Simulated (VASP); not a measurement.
# Ba (Im-3m) in VASP: further runs

The runs below take Ba through single point, relaxation of cell and atoms, with LDA.

Program: VASP 6.6.1. These are calculated values, not measurements. Logs are shortened: lines on timing, memory, paths and dates and some standing lists are left out, and cuts for length are marked.

### Step 1. The cell of the first run

It takes space group Im-3m (No. 229, cubic). The conventional cell has a = 4.763 Å, b = 4.763 Å, c = 4.763 Å, α = 90.00°, β = 90.00°, γ = 90.00°. Within 5.4 Å of Ba (site symmetry m-3m) lie 14 Ba at 4.13 to 4.76 Å.

### Step 2. Single point, LDA

Input file INCAR:

```
PREC = Accurate ; ENCUT = 500
EDIFF = 1E-6 ; ISMEAR = 0
SIGMA = 0.1 ; LREAL = False
LASPH = True ; NELM = 120
ALGO = Normal ; ISIF = 2
LWAVE = False ; LCHARG = False
GGA = CA ; NBANDS = 11
GGA_COMPAT = False
```

Input file KPOINTS:

```
regular mesh
0
Gamma
  10 10 10
```

Input file POSCAR:

```
Ba
1.0
   -2.3816655716      2.3816655716      2.3816655716
    2.3816655716     -2.3816655716      2.3816655716
    2.3816655716      2.3816655716     -2.3816655716
Ba
1
Direct
    0.0000000000      0.0000000000      0.0000000000
```

Potentials or basis: VASP PAW LDA potentials, release 64 (Ba_sv).

The run is started by

```console
$ cat potpaw_LDA.64/Ba_sv/POTCAR > POTCAR
$ mpirun -np 1 vasp_std > vasp.out
```

OUTCAR:

```text
PREC = Accurate
   ENCUT = 500
   EDIFF = 1E-6
   ISMEAR = 0
   LREAL = False
   LASPH = True
   NELM = 120
   ISIF = 2
   GGA = CA

 ion  position               nearest neighbor table
   1  0.000  0.000  0.000-

  LATTYP: Found a body centered cubic cell.
 ALAT       =     4.7633311432

  Lattice vectors:

 A1 = (  -2.3816655716,   2.3816655716,   2.3816655716)
 A2 = (   2.3816655716,  -2.3816655716,   2.3816655716)
 A3 = (   2.3816655716,   2.3816655716,  -2.3816655716)

Analysis of symmetry for initial positions (statically):
=====================================================================
 Subroutine PRICEL returns:
 Original cell was already a primitive cell.

 Routine SETGRP: Setting up the symmetry group for a
 body centered cubic supercell.

 Subroutine GETGRP returns: Found 48 space group operations
 (whereof 48 operations were pure point group operations)
 out of a pool of 48 trial point group operations.

The static configuration has the point symmetry O_h .

Analysis of symmetry for dynamics (positions and initial velocities):
=====================================================================
 Subroutine PRICEL returns:
 Original cell was already a primitive cell.

 Routine SETGRP: Setting up the symmetry group for a
 body centered cubic supercell.

 Subroutine GETGRP returns: Found 48 space group operations
 (whereof 48 operations were pure point group operations)
 out of a pool of 48 trial point group operations.

The dynamic configuration has the point symmetry O_h .

 Subroutine INISYM returns: Found 48 space group operations
 (whereof 48 operations are pure point group operations),
 and found     1 'primitive' translations

----------------------------------------------------------------------------------------

                                     Primitive cell

  volume of cell :      54.0384

  direct lattice vectors                    reciprocal lattice vectors
    -2.381665572  2.381665572  2.381665572     0.000000000  0.209937115  0.209937115
     2.381665572 -2.381665572  2.381665572     0.209937115  0.000000000  0.209937115
     2.381665572  2.381665572 -2.381665572     0.209937115  0.209937115  0.000000000

  length of vectors
     4.125165777  4.125165777  4.125165777     0.296895916  0.296895916  0.296895916

  position of ions in fractional coordinates (direct lattice)
     0.000000000  0.000000000  0.000000000

  ion indices of the primitive-cell ions
   primitive index   ion index
                 1           1

----------------------------------------------------------------------------------------

 KPOINTS: regular mesh

Automatic generation of k-mesh.
 Grid dimensions read from file:
 generate k-points for:   10   10   10

 Generating k-lattice:

  Cartesian coordinates                     Fractional coordinates (reciprocal lattice)
     0.000000000  0.020993712  0.020993712     0.100000000  0.000000000  0.000000000
     0.020993712  0.000000000  0.020993712     0.000000000  0.100000000  0.000000000
     0.020993712  0.020993712  0.000000000     0.000000000  0.000000000  0.100000000

  Length of vectors
     0.029689592  0.029689592  0.029689592

  Shift w.r.t. Gamma in fractional coordinates (k-lattice)
     0.000000000  0.000000000  0.000000000

 Subroutine IBZKPT returns following result:
 ===========================================

 Found     47 irreducible k-points:

 Following reciprocal coordinates:
            Coordinates               Weight
  0.000000  0.000000  0.000000      1.000000
  0.100000  0.000000  0.000000     12.000000
  0.200000  0.000000  0.000000     12.000000
  0.300000  0.000000  0.000000     12.000000
  0.400000  0.000000  0.000000     12.000000
  0.500000  0.000000  0.000000      6.000000
[... 16 lines left out ...]
  0.300000  0.300000  0.100000      8.000000
 -0.300000  0.300000  0.100000     24.000000
 [... further k-points ...]
   k-points           NKPTS =     47   k-points in BZ     NKDIM =     47   number of bands    NBANDS=     11
   number of dos      NEDOS =    301   number of ions     NIONS =      1
   total plane-waves  NPLWV =  27000
   dimension x,y,z NGX =    30 NGY =   30 NGZ =   30
   dimension x,y,z NGXF=    60 NGYF=   60 NGZF=   60
   ions per type =               1
   NGX,Y,Z   is equivalent  to a cutoff of  12.09, 12.09, 12.09 a.u.
   NGXF,Y,Z  is equivalent  to a cutoff of  24.18, 24.18, 24.18 a.u.
 SYSTEM =  unknown system
   PREC   = accura    normal or accurate (medium, high low for compatibility)
   ISTART =      0    job   : 0-new  1-cont  2-samecut
   ICHARG =      2    charge: 1-file 2-atom 10-const
   ISPIN  =      1    spin polarized calculation?
   LNONCOLLINEAR =      F non collinear calculations
   LSORBIT =      F    spin-orbit coupling
   LASPH  =      T    aspherical Exc in radial PAW
   ENCUT  =  500.0 eV  36.75 Ry    6.06 a.u.   7.52  7.52  7.52*2*pi/ulx,y,z
   NELM   =    120;   NELMIN=  2; NELMDL= -5     # of ELM steps
   EDIFF  = 0.1E-05   stopping-criterion for ELM
   LREAL  =      F    real-space projection
   EDIFFG = 0.1E-04   stopping-criterion for IOM
   NSW    =      0    number of steps for IOM
   IBRION =     -1    ionic relax: 0-MD 1-quasi-New 2-CG
   NFREE  =      0    steps in history (QN), initial steepest desc. (CG)
   ISIF   =      2    stress and relaxation
   ISYM   =      2    0-nonsym 1-usesym 2-fastsym
   POTIM  = 0.5000    time-step for ionic-motion
   TEBEG  =    0.0;   TEEND  =   0.0 temperature during run
   PSTRESS=    0.0 pullay stress
   NELECT =      10.0000    total number of electrons
   NUPDOWN=      -1.0000    fix difference up-down
   EMIN   =  10.00;   EMAX   =-10.00  energy-range for DOS
   EFERMI =   0.00;   METHOD = LEGACY
   ISMEAR =     0;   SIGMA  =   0.10  broadening in eV -4-tet -1-fermi 0-gaus
   EFERMI_NEDOS =   21; number of points for ismear=-14 and -15
   IALGO  =     38    algorithm
   IMIX   =      4    mixing-type and parameters
     AMIX     =   0.40;   BMIX     =  1.00
     AMIX_MAG =   1.60;   BMIX_MAG =  1.00
  volume/ion in A,a.u.               =      54.04       364.67
  Fermi-wavevector in a.u.,A,eV,Ry     =   0.932912  1.762948 11.841490  0.870325
  Thomas-Fermi vector in A             =   2.059559
   LORBIT       =      0    0 simple, 1 ext, 2 COOP (PROOUT), +10 PAW based schemes
   GGA     = CA    functional components
   LHFCALC =     F    Hartree Fock is set to
   AEXX    =    0.0000 exact exchange contribution
   IVDW    =     0    specifies the selected vdW correction
   LEPSILON=     F    determine dielectric tensor
   LRPA    =     F    only Hartree local field effects (RPA)
 non-spin polarized calculation
 Gauss-broadening in eV      SIGMA  =   0.10
  energy-cutoff  :      500.00
  volume of cell :       54.04
 maximum number of plane-waves:      1409
   NGX = 15   NGY = 15   NGZ = 15

 number of electron      10.0000002 magnetization

 Free energy of the ion-electron system (eV)
  ---------------------------------------------------
  ext. energy  EPLUGINS =         0.00000000
  ---------------------------------------------------
  free energy    TOTEN  =        -2.25091154 eV

  energy without entropy =       -2.24355569  energy(sigma->0) =       -2.24723362

 E-fermi :   1.9380     XC(G=0):  -8.1313

 val. band max:        1.9181962927   @ k =   0.3000   0.3000   0.0000
 cond. band min:       1.9731921055   @ k =  -0.4000  -0.4000   0.1000
 fundamental gap:      0.0549958127
 Fermi energy:         1.9380203231

 k-point     1 :       0.0000    0.0000    0.0000
  band No.  band energies     occupation
      1     -26.6212      2.00000
      2     -11.4639      2.00000
      3     -11.4639      2.00000
      4     -11.4639      2.00000
      5      -0.8430      2.00000
      6       3.8865      0.00000
      7       3.8865      0.00000
      8       3.8865      0.00000
      9       5.5712      0.00000
     10       5.5712      0.00000
     11       9.3861      0.00000

 k-point     2 :       0.1000    0.0000    0.0000
  band No.  band energies     occupation
      1     -26.6131      2.00000
      2     -11.5439      2.00000
      3     -11.4876      2.00000
      4     -11.4647      2.00000
      5      -0.6170      2.00000
      6       3.7090      0.00000
      7       3.7917      0.00000
      8       4.1174      0.00000
      9       5.2936      0.00000
     10       5.5527      0.00000
     11       9.6436      0.00000

 k-point     3 :       0.2000    0.0000    0.0000
  band No.  band energies     occupation
      1     -26.5920      2.00000
      2     -11.7444      2.00000
      3     -11.5485      2.00000
      4     -11.4667      2.00000
      5      -0.0283      2.00000
      6       3.3176      0.00000
      7       3.4143      0.00000
      8       4.7918      0.00000
      9       5.1769      0.00000
     10       5.5686      0.00000
     11      10.0652      0.00000

 k-point     4 :       0.3000    0.0000    0.0000
  band No.  band energies     occupation
      1     -26.5656      2.00000
      2     -11.9770      2.00000
      3     -11.6220      2.00000
      4     -11.4692      2.00000
      5       0.6235      2.00000
      6       2.9273      0.00000
      7       3.1376      0.00000
      8       5.4235      0.00000
      9       5.7248      0.00000
     10       5.8526      0.00000
     11       9.5568      0.00000

 k-point     5 :       0.4000    0.0000    0.0000
  band No.  band energies     occupation
      1     -26.5440      2.00000
      2     -12.1548      2.00000
      3     -11.6801      2.00000
      4     -11.4714      2.00000
      5       0.9161      2.00000
      6       2.6598      0.00000
      7       3.4535      0.00000
      8       5.6166      0.00000
      9       6.0302      0.00000
     10       7.1578      0.00000
     11       8.6006      0.00000
[... 211 lines left out ...]
 k-point    21 :       0.3000    0.2000    0.1000
  band No.  band energies     occupation
      1     -26.5323      2.00000
      2     -12.0700      2.00000
      3     -11.8091      2.00000
      4     -11.6084      2.00000
      5       1.9004      1.40512
      6       2.5094      0.00000
      7       3.0109      0.00000
      8       5.9600      0.00000
      9       6.2690      0.00000
     10       7.6551      0.00000
     11       8.8677      0.00000

 k-point    22 :      -0.2000    0.2000    0.1000
  band No.  band energies     occupation
      1     -26.5847      2.00000
      2     -11.7464      2.00000
      3     -11.5737      2.00000
      4     -11.5260      2.00000
      5       0.1732      2.00000
      6       3.4494      0.00000
      7       3.5038      0.00000
      8       4.3861      0.00000
      9       4.6994      0.00000
     10       6.1089      0.00000
     11      10.4105      0.00000

 k-point    23 :       0.3000    0.3000    0.1000
  band No.  band energies     occupation
      1     -26.5292      2.00000
      2     -11.9510      2.00000
      3     -11.9510      2.00000
      4     -11.6315      2.00000
      5       2.1105      0.01471
      6       2.7693      0.00000
      7       2.7693      0.00000
      8       6.1945      0.00000
      9       6.1945      0.00000
     10       7.0302      0.00000
     11       9.5588      0.00000

 k-point    24 :      -0.3000    0.3000    0.1000
  band No.  band energies     occupation
      1     -26.5590      2.00000
      2     -11.9663      2.00000
      3     -11.6485      2.00000
      4     -11.5258      2.00000
      5       0.8201      2.00000
      6       3.0037      0.00000
      7       3.1410      0.00000
      8       4.7064      0.00000
      9       5.7564      0.00000
     10       6.2212      0.00000
     11       9.4584      0.00000

 [... further k-points ...]

------------------------ aborting loop because EDIFF is reached ----------------------------------------

  FORCE on cell =-STRESS in cart. coord.  units (eV):
  Direction    XX          YY          ZZ          XY          YZ          ZX
  --------------------------------------------------------------------------------------
  -------------------------------------------------------------------------------------
  Total        0.0293987      0.0293987      0.0293987     -0.0000000      0.0000000      0.0000000
  in kB        0.8716394      0.8716394      0.8716394     -0.0000000      0.0000000      0.0000000
  external PRESSURE =       0.8716394 kB  Pullay stress =       0.0000000 kB

 VOLUME and BASIS-vectors are now :
 -----------------------------------------------------------------------------
  energy-cutoff  :      500.00
  volume of cell :       54.04
      direct lattice vectors                 reciprocal lattice vectors
    -2.381665572  2.381665572  2.381665572     0.000000000  0.209937115  0.209937115
     2.381665572 -2.381665572  2.381665572     0.209937115  0.000000000  0.209937115
     2.381665572  2.381665572 -2.381665572     0.209937115  0.209937115  0.000000000

 POSITION                                       TOTAL-FORCE (eV/Angst)
 -----------------------------------------------------------------------------------
      0.00000      0.00000      0.00000         0.000000     -0.000000      0.000000
 -----------------------------------------------------------------------------------
    total drift:                               -0.000000     -0.000000      0.000000

  FREE ENERGIE OF THE ION-ELECTRON SYSTEM (eV)
  ---------------------------------------------------
  free  energy   TOTEN  =        -2.2509115399 eV

  energy  without entropy=       -2.2435556937  energy(sigma->0) =       -2.24723362
```

Wall time 15 s (1 thread of Intel Xeon 8481C, shared host); peak memory 0.16 GiB.

Results:

- Free energy: -2.2509 eV
- Pressure: 0.1 GPa
- Band gap on the k mesh: zero (bands 5 and 6 overlap by 1.22 eV)

Caveat: spin-orbit coupling is left out, which moves the levels of the heavy elements.

### Step 3. Relaxation of cell and atoms, LDA

Input file INCAR:

```
  PREC = Accurate
  ENCUT = 500
  EDIFF = 1E-7
  ISMEAR = 0
  SIGMA = 0.1
  LREAL = False
  LASPH = True
  NELM = 120
  ALGO = Normal
  ISIF = 3
  LWAVE = False
  LCHARG = False
  IBRION = 2
  NSW = 100
  EDIFFG = -0.002
  GGA_COMPAT = False
  NELMIN = 4
```

Input file KPOINTS:

```
Automatic mesh
0
Gamma
  10 10 10
```

POSCAR is that of step 2.

Potentials or basis: VASP PAW LDA potentials, release 64 (Ba_sv).

The run is started by

```console
$ cat potpaw_LDA.64/Ba_sv/POTCAR > POTCAR
$ mpirun -np 1 vasp_std > vasp.out
```

Wall time 47 s (1 thread of Intel Xeon (Emerald Rapids), shared host); peak memory 0.17 GiB.

Results (log left out):

```
Free energy                           : -2.2510 eV
Relaxed volume                        : 54.45 Å³/atom
Relaxed cell                          : a = 4.136 Å, b = 4.136 Å, c = 4.136 Å, α = 109.47°, β = 109.47°, γ = 109.47°
Space group after relaxing (to 0.1 Å) : Im-3m (No. 229)
Energy gained by relaxing             : 0.1 meV/atom
Ionic steps                           : 3
Pressure after relaxing               : 0.0 GPa
Band gap on the k mesh                : zero (bands 5 and 6 overlap by 1.20 eV)
```

Step by step:
```tsv
step	energy change (eV)	largest force (eV/Å)	pressure (GPa)	volume (Å³)
1	0.0000	0.0000	0.09	54.04
2	-0.0001	0.0000	0.04	54.28
3	-0.0001	0.0000	0.00	54.45
```

Final structure:
```
CELL_PARAMETERS angstrom
-2.38763 2.38763 2.38763
2.38763 -2.38763 2.38763
2.38763 2.38763 -2.38763
ATOMIC_POSITIONS crystal
Ba 0.00000 0.00000 0.00000
```

Levels at points of the mesh, in eV from the Fermi level:
| k point | band 1 | band 2 | band 3 | band 4 | band 5 | band 6 | band 7 | band 8 | band 9 |
| --- | --- | --- | --- | --- | --- | --- | --- | --- | --- |
| (0.00, 0.00, 0.00) | -28.57 | -13.42 | -13.42 | -13.42 | -2.78 | 1.94 | 1.94 | 1.94 | 3.61 |
| (0.50, 0.00, 0.00) | -28.49 | -14.16 | -13.65 | -13.43 | -0.99 | 0.63 | 1.85 | 3.61 | 4.28 |
| (0.50, 0.50, 0.50) | -28.43 | -13.92 | -13.92 | -13.92 | -0.73 | -0.73 | 5.16 | 5.16 | 5.16 |

Caveat: spin-orbit coupling is left out, which moves the levels of the heavy elements.

The gap in the log of VASP goes by the Fermi energy; the results here count the filled bands.